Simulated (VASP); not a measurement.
# AlN (P6_3mc) in VASP: single point with HSE06

Aim: the single point of AlN with HSE06.

Everything below comes from runs of VASP 6.6.1. Logs are shortened: lines on timing, memory, paths and dates and some standing lists are left out, and cuts for length are marked.

### Step 1. The cell of the first run

Symmetry: P6_3mc, No. 186, hexagonal system. Conventional cell: a = 3.105 Å, b = 3.105 Å, c = 4.969 Å, α = 90.00°, β = 90.00°, γ = 120.00°. Al (site symmetry 3m) has 4 N at 1.89 to 1.90 Å within 2.5 Å. N (site symmetry 3m) has 4 Al at 1.89 to 1.90 Å within 2.5 Å.

### Step 2. Single point, HSE06

File POSCAR:

```
AlN
1.0
    0.0000000000      0.0000000000      4.9685071323
   -3.1050151151     -5.3780439376      0.0000000000
    6.2100302301      0.0000000000      0.0000000000
Al N
8 8
Direct
    0.4989857449      0.3333333333      0.1666666667
    0.4989857449      0.3333333333      0.6666666667
    0.4989857449      0.8333333333      0.1666666667
    0.4989857449      0.8333333333      0.6666666667
    0.9989857449      0.1666666667      0.8333333333
    0.9989857449      0.1666666667      0.3333333333
    0.9989857449      0.6666666667      0.8333333333
    0.9989857449      0.6666666667      0.3333333333
    0.8810142551      0.3333333333      0.1666666667
    0.8810142551      0.3333333333      0.6666666667
    0.8810142551      0.8333333333      0.1666666667
    0.8810142551      0.8333333333      0.6666666667
    0.3810142551      0.1666666667      0.8333333333
    0.3810142551      0.1666666667      0.3333333333
    0.3810142551      0.6666666667      0.8333333333
    0.3810142551      0.6666666667      0.3333333333
```

File INCAR.step1:

```
SYSTEM = AlN
  ALGO = Normal
  EDIFF = 1E-5
  ENCUT = 520
  GGA = PE
  ISIF = 2
  ISMEAR = 0
  LASPH = .True.
  LCHARG = .False.
  LREAL = Auto
  LWAVE = .True.
  NBANDS = 46
  NELM = 80
  PREC = Accurate
  SIGMA = 0.01
```

File INCAR.step2:

```
SYSTEM = AlN
  ALGO = Normal
  EDIFF = 1E-7
  ENCUT = 520
  GGA = PE
  HFSCREEN = 0.2079
  ISIF = 2
  ISMEAR = 0
  ISTART = 1
  LASPH = .True.
  LCHARG = .False.
  LHFCALC = .True.
  LREAL = Auto
  LWAVE = .False.
  NBANDS = 46
  NELM = 80
  PREC = Accurate
  PRECFOCK = Fast
  SIGMA = 0.01
```

File KPOINTS:

```
k-points
0
Gamma
  2 2 2
  0 0 0
```

Potentials or basis: VASP PAW PBE potentials, release 64 (Al, N).

The run is started by

```sh
$ cat potpaw_PBE.64/Al/POTCAR potpaw_PBE.64/N/POTCAR > POTCAR
$ cp INCAR.step1 INCAR
$ mpirun -np 1 vasp_std > vasp.out
$ cp INCAR.step2 INCAR
$ mpirun -np 1 vasp_std > vasp.out
```

OUTCAR:

```text
SYSTEM = AlN
   EDIFF = 1E-7
   ENCUT = 520
   GGA = PE
   HFSCREEN = 0.2079
   ISIF = 2
   ISMEAR = 0
   ISTART = 1
   LASPH = .True.
   LHFCALC = .True.
   LREAL = Auto
   NELM = 80
   PREC = Accurate
   PRECFOCK = Fast

 ion  position               nearest neighbor table
   1  0.499  0.333  0.167-  14 1.89  13 1.89  16 1.89   9 1.90   6 3.06   6 3.06   5 3.06   5 3.06
                             8 3.06   8 3.06   2 3.11   2 3.11   4 3.11   4 3.11   3 3.11   3 3.11
   2  0.499  0.333  0.667-  13 1.89  14 1.89  15 1.89  10 1.90   5 3.06   5 3.06   6 3.06   6 3.06
                             7 3.06   7 3.06   1 3.11   1 3.11   3 3.11   3 3.11   4 3.11   4 3.11
   3  0.499  0.833  0.167-  16 1.89  15 1.89  14 1.89  11 1.90   8 3.06   8 3.06   7 3.06   7 3.06
                             6 3.06   6 3.06   4 3.11   4 3.11   2 3.11   2 3.11   1 3.11   1 3.11
   4  0.499  0.833  0.667-  15 1.89  16 1.89  13 1.89  12 1.90   7 3.06   7 3.06   8 3.06   8 3.06
                             5 3.06   5 3.06   3 3.11   3 3.11   1 3.11   1 3.11   2 3.11   2 3.11
   5  0.999  0.167  0.833-  10 1.89   9 1.89  12 1.89  13 1.90   2 3.06   2 3.06   1 3.06   1 3.06
                             4 3.06   4 3.06   6 3.11   6 3.11   8 3.11   8 3.11   7 3.11   7 3.11
   6  0.999  0.167  0.333-   9 1.89  10 1.89  11 1.89  14 1.90   1 3.06   1 3.06   2 3.06   2 3.06
                             3 3.06   3 3.06   5 3.11   5 3.11   7 3.11   7 3.11   8 3.11   8 3.11
   7  0.999  0.667  0.833-  12 1.89  11 1.89  10 1.89  15 1.90   4 3.06   4 3.06   3 3.06   3 3.06
                             2 3.06   2 3.06   8 3.11   8 3.11   6 3.11   6 3.11   5 3.11   5 3.11
   8  0.999  0.667  0.333-  11 1.89  12 1.89   9 1.89  16 1.90   3 3.06   3 3.06   4 3.06   4 3.06
                             1 3.06   1 3.06   7 3.11   7 3.11   5 3.11   5 3.11   6 3.11   6 3.11
   9  0.881  0.333  0.167-   6 1.89   5 1.89   8 1.89   1 1.90
[... 14 lines left out ...]
 A1 = (  -3.1050151151,  -5.3780439376,   0.0000000000)
 A2 = (   6.2100302301,   0.0000000000,   0.0000000000)
 A3 = (   0.0000000000,   0.0000000000,   4.9685071323)

Analysis of symmetry for initial positions (statically):
=====================================================================
 Subroutine PRICEL returns following result:

  LATTYP: Found a hexagonal cell.
 ALAT       =     3.1050151151
 C/A-ratio  =     1.6001555381

  Lattice vectors:

 A1 = (  -1.5525075576,  -2.6890219688,   0.0000000000)
 A2 = (   3.1050151150,   0.0000000000,   0.0000000000)
 A3 = (   0.0000000000,   0.0000000000,   4.9685071323)

   4 primitive cells build up your supercell.

 Routine SETGRP: Setting up the symmetry group for a
 hexagonal supercell.

 Subroutine GETGRP returns: Found 12 space group operations
 (whereof  6 operations were pure point group operations)
[... 132 lines left out ...]
     AMIX_MAG =   1.60;   BMIX_MAG =  1.00
  volume/ion in A,a.u.               =      10.37        69.99
  Fermi-wavevector in a.u.,A,eV,Ry     =   1.191663  2.251917 19.321103  1.420061
  Thomas-Fermi vector in A             =   2.327719
   LORBIT       =      0    0 simple, 1 ext, 2 COOP (PROOUT), +10 PAW based schemes
   GGA     = PE    functional components
   LHFCALC =     T    Hartree Fock is set to
   PRECFOCK=fast      Normal, Fast or Accurate (Low or Medium for compatibility)
   ENCUT4O =  -1.0   cutoff for four orbital integrals eV
   NKREDX  =     1    reduce k-point grid by
   NKREDY  =     1    reduce k-point grid by
   NKREDZ  =     1    reduce k-point grid by
   AEXX    =    0.2500 exact exchange contribution
   HFSCREEN=    0.2079 screening length (either q_TF or 0.3 A-1)
   HFSCREENC=   0.2079 screening length for correlation (either q_TF or 0.3 A-1)
   ENCUTFOCK=  -1.0 apply spherical cutoff to Coloumb kernel
   IVDW    =     0    specifies the selected vdW correction
   LEPSILON=     F    determine dielectric tensor
   LRPA    =     F    only Hartree local field effects (RPA)
 non-spin polarized calculation
 Gauss-broadening in eV      SIGMA  =   0.01
  energy-cutoff  :      520.00
  volume of cell :      165.94
 maximum number of plane-waves:      4518
 NGX is ok and might be reduce to    40

 number of electron      63.9999985 magnetization

 Free energy of the ion-electron system (eV)
  ---------------------------------------------------
  ext. energy  EPLUGINS =         0.00000000
  ---------------------------------------------------
  free energy    TOTEN  =      -139.50055097 eV

  energy without entropy =     -139.50055097  energy(sigma->0) =     -139.50055097

 E-fermi :   5.3861     XC(G=0):  -9.0166

 val. band max:        5.3229966396   @ k =   0.0000   0.0000   0.0000
 cond. band min:      10.9506024250   @ k =   0.0000   0.0000   0.0000
 fundamental gap:      5.6276057855
 Fermi energy:         5.3860840340

 k-point     1 :       0.0000    0.0000    0.0000
  band No.  band energies     occupation
      1     -11.4286      2.00000
      2      -9.3105      2.00000
      3      -9.3105      2.00000
      4      -9.3105      2.00000
      5      -9.1132      2.00000
      6      -8.5584      2.00000
[... 177 lines left out ...]
     43      15.9360      0.00000
     44      15.9360      0.00000
 [bands above 44 left out]

------------------------ aborting loop because EDIFF is reached ----------------------------------------

  FORCE on cell =-STRESS in cart. coord.  units (eV):
  Direction    XX          YY          ZZ          XY          YZ          ZX
  --------------------------------------------------------------------------------------
  -------------------------------------------------------------------------------------
  Total       -0.1509003     -0.1509003     -0.4003086     -0.0000000      0.0000000      0.0000000
  in kB       -1.4569901     -1.4569901     -3.8651067     -0.0000000      0.0000000      0.0000000
  external PRESSURE =      -2.2596956 kB  Pullay stress =       0.0000000 kB

 VOLUME and BASIS-vectors are now :
 -----------------------------------------------------------------------------
  energy-cutoff  :      520.00
  volume of cell :      165.94
      direct lattice vectors                 reciprocal lattice vectors
     0.000000000  0.000000000  4.968507132     0.000000000  0.000000000  0.201267699
    -3.105015115 -5.378043938  0.000000000     0.000000000 -0.185941211  0.000000000
     6.210030230  0.000000000  0.000000000     0.161029812 -0.092970605  0.000000000

 POSITION                                       TOTAL-FORCE (eV/Angst)
 -----------------------------------------------------------------------------------
      0.00000     -1.79268      2.47921         0.000000      0.000000     -0.013037
      3.10502     -1.79268      2.47921        -0.000000      0.000000     -0.013037
     -1.55251     -4.48170      2.47921        -0.000000      0.000000     -0.013037
      1.55251     -4.48170      2.47921        -0.000000      0.000000     -0.013037
      4.65752     -0.89634      4.96347         0.000000     -0.000000     -0.013037
      1.55251     -0.89634      4.96347         0.000000      0.000000     -0.013037
[... 8 lines left out ...]
      3.10502     -3.58536      1.89307         0.000000     -0.000000      0.013037
     -0.00000     -3.58536      1.89307         0.000000      0.000000      0.013037
 -----------------------------------------------------------------------------------
    total drift:                               -0.000000      0.000000      0.044166

  FREE ENERGIE OF THE ION-ELECTRON SYSTEM (eV)
  ---------------------------------------------------
  free  energy   TOTEN  =      -139.5005509735 eV

  energy  without entropy=     -139.5005509735  energy(sigma->0) =     -139.50055097
```

It took 10 min on 1 thread of AMD EPYC 7R13 (Zen 3), shared host; peak memory 0.37 GiB.

What came out:

* Free energy: -139.5006 eV
* Pressure: -0.2 GPa
* Largest force: 0.013 eV/Å
* Band gap on the k mesh: 5.63 eV

Forces on the atoms (eV/Å):
```
Al   0.000  0.000 -0.013
Al   0.000  0.000 -0.013
Al   0.000  0.000 -0.013
Al   0.000  0.000 -0.013
Al   0.000  0.000 -0.013
Al   0.000  0.000 -0.013
Al   0.000  0.000 -0.013
Al   0.000  0.000 -0.013
N    0.000  0.000  0.013
N    0.000  0.000  0.013
N    0.000  0.000  0.013
N    0.000  0.000  0.013
N    0.000  0.000  0.013
N    0.000  0.000  0.013
N    0.000  0.000  0.013
N    0.000  0.000  0.013
```

Stress tensor (GPa, compression positive):
```
-0.15  0.00  0.00
 0.00 -0.15  0.00
 0.00  0.00 -0.39
```

Levels at points of the mesh, in eV from the valence-band top:
| k point | band 30 | band 31 | band 32 | band 33 | band 34 | band 35 |
| --- | --- | --- | --- | --- | --- | --- |
| (0.00, 0.00, 0.00) | -0.25 | -0.25 | 0.00 | 5.63 | 7.18 | 7.18 |
| (0.50, 0.00, 0.00) | -0.63 | -0.63 | -0.63 | 6.67 | 6.67 | 6.67 |
| (0.00, 0.50, 0.00) | -0.48 | -0.48 | -0.48 | 7.07 | 7.07 | 7.67 |
| (0.50, 0.50, 0.00) | -1.07 | -1.07 | -1.07 | 7.99 | 7.99 | 7.99 |

Caveat: the k points lie up to 0.63 Å⁻¹ apart; the PAW data sets were made with another functional, which shifts forces and pressure a little.
